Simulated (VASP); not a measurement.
# SnTe3 (Pm-3m) in VASP: a series of runs, part 2 of 2

VASP 6.6.1. Earlier steps stand in the parts before.

**3. Single point, PBEsol**

This run uses another cell than the first one, of 27.56 Å³/atom.

File INCAR:

```
PREC = Accurate ; ENCUT = 500
EDIFF = 1E-6 ; ISMEAR = -1
SIGMA = 0.01 ; LREAL = F
LASPH = T ; NELM = 120
ALGO = Normal ; ISIF = 2
LWAVE = F ; LCHARG = F
GGA = PS ; NBANDS = 24
GGA_COMPAT = F
```

File KPOINTS:

```
regular mesh
0
Gamma
  5 5 5
```

File POSCAR:

```
SnTe3
1.0
    4.7949804540      0.0000000000      0.0000000000
    0.0000000000      4.7949804540      0.0000000000
    0.0000000000      0.0000000000      4.7949804540
Sn Te
1 3
Direct
    0.0000000000      0.0000000000      0.0000000000
    0.0000000000      0.5000000000      0.5000000000
    0.5000000000      0.0000000000      0.5000000000
    0.5000000000      0.5000000000      0.0000000000
```

Potentials or basis: VASP PAW PBE potentials, release 64 (Sn_d, Te).

Launch:

```sh
$ cat potpaw_PBE.64/Sn_d/POTCAR potpaw_PBE.64/Te/POTCAR > POTCAR
$ mpirun -np 1 vasp_std > vasp.out
```

OUTCAR:

```text
PREC = Accurate
   ENCUT = 500
   EDIFF = 1E-6
   ISMEAR = -1
   LREAL = F
   LASPH = T
   NELM = 120
   ISIF = 2
   GGA = PS

 ion  position               nearest neighbor table
   1  0.000  0.000  0.000-   2 3.39   3 3.39   4 3.39   2 3.39   3 3.39   2 3.39   4 3.39   2 3.39
                             3 3.39   4 3.39   3 3.39   4 3.39
   2  0.000  0.500  0.500-   1 3.39   3 3.39   4 3.39   1 3.39   4 3.39   1 3.39   3 3.39   1 3.39
                             3 3.39   4 3.39   4 3.39   3 3.39
   3  0.500  0.000  0.500-   1 3.39   2 3.39   4 3.39   1 3.39   4 3.39   2 3.39   4 3.39   4 3.39
                             1 3.39   2 3.39   1 3.39   2 3.39
   4  0.500  0.500  0.000-   1 3.39   2 3.39   3 3.39   2 3.39   3 3.39   1 3.39   3 3.39   3 3.39
                             1 3.39   2 3.39   2 3.39   1 3.39

  LATTYP: Found a simple cubic cell.
 ALAT       =     4.7949804540

  Lattice vectors:

 A1 = (   4.7949804540,   0.0000000000,   0.0000000000)
 A2 = (   0.0000000000,   4.7949804540,   0.0000000000)
 A3 = (   0.0000000000,   0.0000000000,   4.7949804540)

Analysis of symmetry for initial positions (statically):
=====================================================================
[... 163 lines left out ...]
 val. band max:        8.1458159942   @ k =   0.4000   0.2000   0.0000
 cond. band min:       8.2165744170   @ k =   0.2000   0.0000   0.0000
 fundamental gap:      0.0707584228
 Fermi energy:         8.1474658503

 k-point     1 :       0.0000    0.0000    0.0000
  band No.  band energies     occupation
      1     -13.5703      2.00000
      2     -13.5703      2.00000
      3     -13.5687      2.00000
      4     -13.5687      2.00000
      5     -13.5687      2.00000
      6      -5.6094      2.00000
[... 259 lines left out ...]
     23      15.4717      0.00000
     24      15.4717      0.00000

------------------------ aborting loop because EDIFF is reached ----------------------------------------

  FORCE on cell =-STRESS in cart. coord.  units (eV):
  Direction    XX          YY          ZZ          XY          YZ          ZX
  --------------------------------------------------------------------------------------
  -------------------------------------------------------------------------------------
  Total        0.0080216      0.0080216      0.0080216      0.0000000      0.0000000     -0.0000000
  in kB        0.1165767      0.1165767      0.1165767      0.0000000      0.0000000     -0.0000000
  external PRESSURE =       0.1165767 kB  Pullay stress =       0.0000000 kB

 VOLUME and BASIS-vectors are now :
 -----------------------------------------------------------------------------
  energy-cutoff  :      500.00
  volume of cell :      110.25
      direct lattice vectors                 reciprocal lattice vectors
     4.794980454  0.000000000  0.000000000     0.208551424  0.000000000  0.000000000
     0.000000000  4.794980454  0.000000000     0.000000000  0.208551424  0.000000000
     0.000000000  0.000000000  4.794980454     0.000000000  0.000000000  0.208551424

 POSITION                                       TOTAL-FORCE (eV/Angst)
 -----------------------------------------------------------------------------------
      0.00000      0.00000      0.00000         0.000000      0.000000      0.000000
      0.00000      2.39749      2.39749         0.000000      0.000000      0.000000
      2.39749      0.00000      2.39749         0.000000      0.000000      0.000000
      2.39749      2.39749      0.00000         0.000000      0.000000      0.000000
 -----------------------------------------------------------------------------------
    total drift:                               -0.000000      0.000000      0.000000

  FREE ENERGIE OF THE ION-ELECTRON SYSTEM (eV)
  ---------------------------------------------------
  free  energy   TOTEN  =       -14.0102325533 eV

  energy  without entropy=      -14.0075675658  energy(sigma->0) =      -14.00890006
```

OSZICAR:

```text
N       E                     dE             d eps       ncg     rms          rms(c)
DAV:   1     0.234766725048E+03    0.23477E+03   -0.13157E+04   496   0.132E+03
DAV:   2     0.120309462560E+02   -0.22274E+03   -0.20834E+03   512   0.357E+02
DAV:   3    -0.130897844676E+02   -0.25121E+02   -0.23777E+02   592   0.102E+02
DAV:   4    -0.140467531190E+02   -0.95697E+00   -0.95447E+00   568   0.214E+01
DAV:   5    -0.140818818037E+02   -0.35129E-01   -0.35128E-01   728   0.448E+00    0.114E+01
DAV:   6    -0.140260309417E+02    0.55851E-01   -0.61045E-02   584   0.232E+00    0.717E+00
DAV:   7    -0.140120190139E+02    0.14012E-01   -0.70873E-02   584   0.182E+00    0.277E-01
DAV:   8    -0.140102339727E+02    0.17850E-02   -0.10100E-02   592   0.923E-01    0.197E-01
DAV:   9    -0.140102421051E+02   -0.81324E-05   -0.51436E-04   568   0.133E-01    0.617E-02
DAV:  10    -0.140102354641E+02    0.66410E-05   -0.38457E-05   664   0.392E-02    0.215E-02
DAV:  11    -0.140102329533E+02    0.25108E-05   -0.42273E-06   544   0.127E-02    0.111E-02
DAV:  12    -0.140102325533E+02    0.39997E-06   -0.32955E-07   336   0.598E-03
   1 F= -.14010233E+02 E0= -.14008900E+02  d E =-.266499E-02
```

stdout:

```text
POSCAR found type information on POSCAR SnTe
 POSCAR found :  2 types and       4 ions
 scaLAPACK will be used
 -----------------------------------------------------------------------------
|                                                                             |
|                                                                             |
|     You enforced a specific xc type in the INCAR file but a different       |
|     I HOPE YOU KNOW WHAT YOU ARE DOING!                                     |
|                                                                             |
 -----------------------------------------------------------------------------

 LDA part: xc-table for (Slater+PW92), standard interpolation
 POSCAR, INCAR and KPOINTS ok, starting setup
 FFT: planning ... GRIDC
 FFT: planning ... GRID_SOFT
 FFT: planning ... GRID
 WAVECAR not read
 entering main loop
```

Wall time 19 s (1 thread of Intel Xeon (Emerald Rapids), shared host); peak memory 0.21 GiB.

What came out:

| Property | Result |
| --- | --- |
| Free energy | -14.0102 eV |
| Pressure | 0.0 GPa |
| Band gap on the k mesh | zero (bands 16 and 17 overlap by 1.77 eV) |

Levels at points of the mesh, in eV from the Fermi level:
| k point | band 13 | band 14 | band 15 | band 16 | band 17 | band 18 | band 19 | band 20 |
| --- | --- | --- | --- | --- | --- | --- | --- | --- |
| (0.00, 0.00, 0.00) | -0.88 | -0.88 | -0.88 | 0.21 | 0.21 | 0.21 | 3.90 | 3.90 |

Caveat: the PAW data sets were made with another functional, which shifts forces and pressure a little; spin-orbit coupling is left out, which moves the levels of the heavy elements.

**4. Single point, PBEsol**

This run uses another cell than the first one, of 46.64 Å³/atom.

File INCAR:

```
SYSTEM = SnTe3
PREC = Accurate
ENCUT = 500
EDIFF = 1E-6
ISMEAR = -1
SIGMA = 0.01
LREAL = .False.
LASPH = .True.
NELM = 120
ALGO = Normal
ISIF = 2
LWAVE = .False.
LCHARG = .True.
GGA = PS
LELF = .True.
LVHAR = .True.
NBANDS = 24
GGA_COMPAT = .False.
```

File KPOINTS:

```
regular mesh
0
Gamma
  4 4 4
  0 0 0
```

File POSCAR:

```
SnTe3
1.0
    5.7140163644      0.0000000000      0.0000000000
    0.0000000000      5.7140163644      0.0000000000
    0.0000000000      0.0000000000      5.7140163644
Sn Te
1 3
Direct
    0.0000000000      0.0000000000      0.0000000000
    0.5000000000      0.0000000000      0.0000000000
    0.0000000000      0.0000000000      0.5000000000
    0.0000000000      0.5000000000      0.0000000000
```

Potentials or basis: VASP PAW PBE potentials, release 64 (Sn_d, Te).

Launch:

```sh
$ cat potpaw_PBE.64/Sn_d/POTCAR potpaw_PBE.64/Te/POTCAR > POTCAR
$ mpirun -np 1 vasp_std > vasp.out
```

OUTCAR:

```text
SYSTEM = SnTe3
   PREC = Accurate
   ENCUT = 500
   EDIFF = 1E-6
   ISMEAR = -1
   LREAL = .False.
   LASPH = .True.
   NELM = 120
   ISIF = 2
   GGA = PS

 ion  position               nearest neighbor table
   1  0.000  0.000  0.000-   2 2.86   3 2.86   4 2.86   3 2.86   4 2.86   2 2.86
   2  0.500  0.000  0.000-   1 2.86   1 2.86
   3  0.000  0.000  0.500-   1 2.86   1 2.86
   4  0.000  0.500  0.000-   1 2.86   1 2.86

  LATTYP: Found a simple cubic cell.
 ALAT       =     5.7140163644

  Lattice vectors:

 A1 = (   5.7140163644,   0.0000000000,   0.0000000000)
 A2 = (   0.0000000000,   5.7140163644,   0.0000000000)
 A3 = (   0.0000000000,   0.0000000000,   5.7140163644)

Analysis of symmetry for initial positions (statically):
=====================================================================
 Subroutine PRICEL returns:
 Original cell was already a primitive cell.

 Routine SETGRP: Setting up the symmetry group for a
 simple cubic supercell.

 Subroutine GETGRP returns: Found 48 space group operations
 (whereof 48 operations were pure point group operations)
 out of a pool of 48 trial point group operations.

The static configuration has the point symmetry O_h .

Analysis of symmetry for dynamics (positions and initial velocities):
=====================================================================
 Subroutine PRICEL returns:
 Original cell was already a primitive cell.

 Routine SETGRP: Setting up the symmetry group for a
 simple cubic supercell.

 Subroutine GETGRP returns: Found 48 space group operations
 (whereof 48 operations were pure point group operations)
 out of a pool of 48 trial point group operations.

The dynamic configuration has the point symmetry O_h .

 Subroutine INISYM returns: Found 48 space group operations
 (whereof 48 operations are pure point group operations),
 and found     1 'primitive' translations

----------------------------------------------------------------------------------------

                                     Primitive cell

  volume of cell :     186.5625

  direct lattice vectors                    reciprocal lattice vectors
     5.714016364  0.000000000  0.000000000     0.175008249  0.000000000  0.000000000
     0.000000000  5.714016364  0.000000000     0.000000000  0.175008249  0.000000000
     0.000000000  0.000000000  5.714016364     0.000000000  0.000000000  0.175008249

  length of vectors
     5.714016364  5.714016364  5.714016364     0.175008249  0.175008249  0.175008249

  position of ions in fractional coordinates (direct lattice)
     0.000000000  0.000000000  0.000000000
     0.500000000  0.000000000  0.000000000
     0.000000000  0.000000000  0.500000000
     0.000000000  0.500000000  0.000000000

  ion indices of the primitive-cell ions
   primitive index   ion index
                 1           1
                 2           2
                 3           3
                 4           4

----------------------------------------------------------------------------------------

 KPOINTS: regular mesh

Automatic generation of k-mesh.
 Grid dimensions read from file:
 generate k-points for:    4    4    4

 Generating k-lattice:

  Cartesian coordinates                     Fractional coordinates (reciprocal lattice)
     0.043752062  0.000000000  0.000000000     0.250000000  0.000000000  0.000000000
     0.000000000  0.043752062  0.000000000     0.000000000  0.250000000  0.000000000
     0.000000000  0.000000000  0.043752062     0.000000000  0.000000000  0.250000000

  Length of vectors
     0.043752062  0.043752062  0.043752062

  Shift w.r.t. Gamma in fractional coordinates (k-lattice)
     0.000000000  0.000000000  0.000000000

 Subroutine IBZKPT returns following result:
 ===========================================

 Found     10 irreducible k-points:

 Following reciprocal coordinates:
            Coordinates               Weight
  0.000000  0.000000  0.000000      1.000000
  0.250000  0.000000  0.000000      6.000000
  0.500000  0.000000  0.000000      3.000000
  0.250000  0.250000  0.000000     12.000000
  0.500000  0.250000  0.000000     12.000000
  0.500000  0.500000  0.000000      3.000000
  0.250000  0.250000  0.250000      8.000000
  0.500000  0.250000  0.250000     12.000000
  0.500000  0.500000  0.250000      6.000000
  0.500000  0.500000  0.500000      1.000000
   k-points           NKPTS =     10   k-points in BZ     NKDIM =     10   number of bands    NBANDS=     24
   number of dos      NEDOS =    301   number of ions     NIONS =      4
   total plane-waves  NPLWV =  74088
   dimension x,y,z NGX =    42 NGY =   42 NGZ =   42
   dimension x,y,z NGXF=    84 NGYF=   84 NGZF=   84
   ions per type =               1   3
   NGX,Y,Z   is equivalent  to a cutoff of  12.22, 12.22, 12.22 a.u.
   NGXF,Y,Z  is equivalent  to a cutoff of  24.44, 24.44, 24.44 a.u.
 SYSTEM =  SnTe3
   PREC   = accura    normal or accurate (medium, high low for compatibility)
   ISTART =      0    job   : 0-new  1-cont  2-samecut
   ICHARG =      2    charge: 1-file 2-atom 10-const
   ISPIN  =      1    spin polarized calculation?
   LNONCOLLINEAR =      F non collinear calculations
   LSORBIT =      F    spin-orbit coupling
   LASPH  =      T    aspherical Exc in radial PAW
   ENCUT  =  500.0 eV  36.75 Ry    6.06 a.u.  10.42 10.42 10.42*2*pi/ulx,y,z
   NELM   =    120;   NELMIN=  2; NELMDL= -5     # of ELM steps
   EDIFF  = 0.1E-05   stopping-criterion for ELM
   LREAL  =      F    real-space projection
   EDIFFG = 0.1E-04   stopping-criterion for IOM
   NSW    =      0    number of steps for IOM
   IBRION =     -1    ionic relax: 0-MD 1-quasi-New 2-CG
   NFREE  =      0    steps in history (QN), initial steepest desc. (CG)
   ISIF   =      2    stress and relaxation
   ISYM   =      2    0-nonsym 1-usesym 2-fastsym
   POTIM  = 0.5000    time-step for ionic-motion
   TEBEG  =    0.0;   TEEND  =   0.0 temperature during run
   PSTRESS=    0.0 pullay stress
   NELECT =      32.0000    total number of electrons
   NUPDOWN=      -1.0000    fix difference up-down
   EMIN   =  10.00;   EMAX   =-10.00  energy-range for DOS
   EFERMI =   0.00;   METHOD = LEGACY
   ISMEAR =    -1;   SIGMA  =   0.01  broadening in eV -4-tet -1-fermi 0-gaus
   EFERMI_NEDOS =   21; number of points for ismear=-14 and -15
   IALGO  =     38    algorithm
   IMIX   =      4    mixing-type and parameters
     AMIX     =   0.40;   BMIX     =  1.00
     AMIX_MAG =   1.60;   BMIX_MAG =  1.00
  volume/ion in A,a.u.               =      46.64       314.75
  Fermi-wavevector in a.u.,A,eV,Ry     =   0.909599  1.718893 11.257059  0.827370
  Thomas-Fermi vector in A             =   2.033663
   LORBIT       =      0    0 simple, 1 ext, 2 COOP (PROOUT), +10 PAW based schemes
   GGA     = PS    functional components
   LHFCALC =     F    Hartree Fock is set to
   AEXX    =    0.0000 exact exchange contribution
   IVDW    =     0    specifies the selected vdW correction
   LEPSILON=     F    determine dielectric tensor
   LRPA    =     F    only Hartree local field effects (RPA)
 non-spin polarized calculation
  energy-cutoff  :      500.00
  volume of cell :      186.56
 maximum number of plane-waves:      4780
 NGX is ok and might be reduce to    42

 number of electron      31.9999996 magnetization

 Free energy of the ion-electron system (eV)
  ---------------------------------------------------
  ext. energy  EPLUGINS =         0.00000000
  ---------------------------------------------------
  free energy    TOTEN  =       -12.37105120 eV

  energy without entropy =      -12.36849602  energy(sigma->0) =      -12.36977361

 E-fermi :   2.0405     XC(G=0):  -7.5021

 val. band max:        1.8724671424   @ k =   0.2500   0.2500   0.0000
 cond. band min:       2.0438996379   @ k =   0.5000   0.5000   0.2500
 fundamental gap:      0.1714324955
 Fermi energy:         2.0405259126

 k-point     1 :       0.0000    0.0000    0.0000
  band No.  band energies     occupation
      1     -19.3419      2.00000
      2     -19.3419      2.00000
      3     -19.2647      2.00000
      4     -19.2647      2.00000
      5     -19.2647      2.00000
      6      -9.9113      2.00000
[... 259 lines left out ...]
     23       9.5637      0.00000
     24       9.5637      0.00000

------------------------ aborting loop because EDIFF is reached ----------------------------------------

  FORCE on cell =-STRESS in cart. coord.  units (eV):
  Direction    XX          YY          ZZ          XY          YZ          ZX
  --------------------------------------------------------------------------------------
  -------------------------------------------------------------------------------------
  Total        0.0337291      0.0337291      0.0337291     -0.0000000      0.0000000      0.0000000
  in kB        0.2896619      0.2896619      0.2896619     -0.0000000      0.0000000      0.0000000
  external PRESSURE =       0.2896619 kB  Pullay stress =       0.0000000 kB

 VOLUME and BASIS-vectors are now :
 -----------------------------------------------------------------------------
  energy-cutoff  :      500.00
  volume of cell :      186.56
      direct lattice vectors                 reciprocal lattice vectors
     5.714016364  0.000000000  0.000000000     0.175008249  0.000000000  0.000000000
     0.000000000  5.714016364  0.000000000     0.000000000  0.175008249  0.000000000
     0.000000000  0.000000000  5.714016364     0.000000000  0.000000000  0.175008249

 POSITION                                       TOTAL-FORCE (eV/Angst)
 -----------------------------------------------------------------------------------
      0.00000      0.00000      0.00000         0.000000      0.000000      0.000000
      2.85701      0.00000      0.00000         0.000000      0.000000      0.000000
      0.00000      0.00000      2.85701         0.000000      0.000000      0.000000
      0.00000      2.85701      0.00000         0.000000      0.000000      0.000000
 -----------------------------------------------------------------------------------
    total drift:                               -0.000000     -0.000000     -0.000000

  FREE ENERGIE OF THE ION-ELECTRON SYSTEM (eV)
  ---------------------------------------------------
  free  energy   TOTEN  =       -12.3710511963 eV

  energy  without entropy=      -12.3684960250  energy(sigma->0) =      -12.36977361
```

stdout:

```text
POSCAR found type information on POSCAR SnTe
 POSCAR found :  2 types and       4 ions
 scaLAPACK will be used
 -----------------------------------------------------------------------------
|                                                                             |
|                                                                             |
|     You enforced a specific xc type in the INCAR file but a different       |
|     I HOPE YOU KNOW WHAT YOU ARE DOING!                                     |
|                                                                             |
 -----------------------------------------------------------------------------

 LDA part: xc-table for (Slater+PW92), standard interpolation
 POSCAR, INCAR and KPOINTS ok, starting setup
 FFT: planning ... GRIDC
 FFT: planning ... GRID_SOFT
 FFT: planning ... GRID
 WAVECAR not read
 entering main loop
```

Wall time 40 s (1 thread of Intel Xeon 8481C, shared host); peak memory 0.26 GiB.

What came out:

```yaml
Free_energy: -12.3711 eV
Pressure: 0.0 GPa
Band_gap_on_the_k_mesh: zero (bands 16 and 17 overlap by 1.03 eV)
```

Caveat: the PAW data sets were made with another functional, which shifts forces and pressure a little; spin-orbit coupling is left out, which moves the levels of the heavy elements.

**5. The runs side by side**

| task | cell | k mesh | gap on the mesh (eV) | pressure (GPa) |
| --- | --- | --- | --- | --- |
| relaxation of cell and atoms | relaxed to 10 GPa from a = 4.860 Å, 4 atoms, atomic positions A | 5 × 5 × 5 | none | 9.9 |
| single point | a = 4.795 Å, 4 atoms, atomic positions A | 5 × 5 × 5 | none | 0.0 |
| single point | a = 5.714 Å, 4 atoms, atomic positions B | 4 × 4 × 4 | none | 0.0 |

Alike in all rows: level PBEsol; potentials or basis VASP PAW PBE potentials, release 64 (Sn_d, Te); no spin polarisation; cutoff (eV) 500; smearing fermi-dirac 0.01 eV.

Caveats: the PAW data sets were made with another functional, which shifts forces and pressure a little; spin-orbit coupling is left out, which moves the levels of the heavy elements; the cell is relaxed towards a set pressure, so the run minimises the enthalpy, not the energy (at least some runs); the volume moved by over 15 % at a fixed basis, so the end points are rough (at least some runs).

Total energies depend on the potentials used, so only differences within one code and one set of settings carry meaning.

The gap in the log of VASP goes by the Fermi energy; the results here count the filled bands.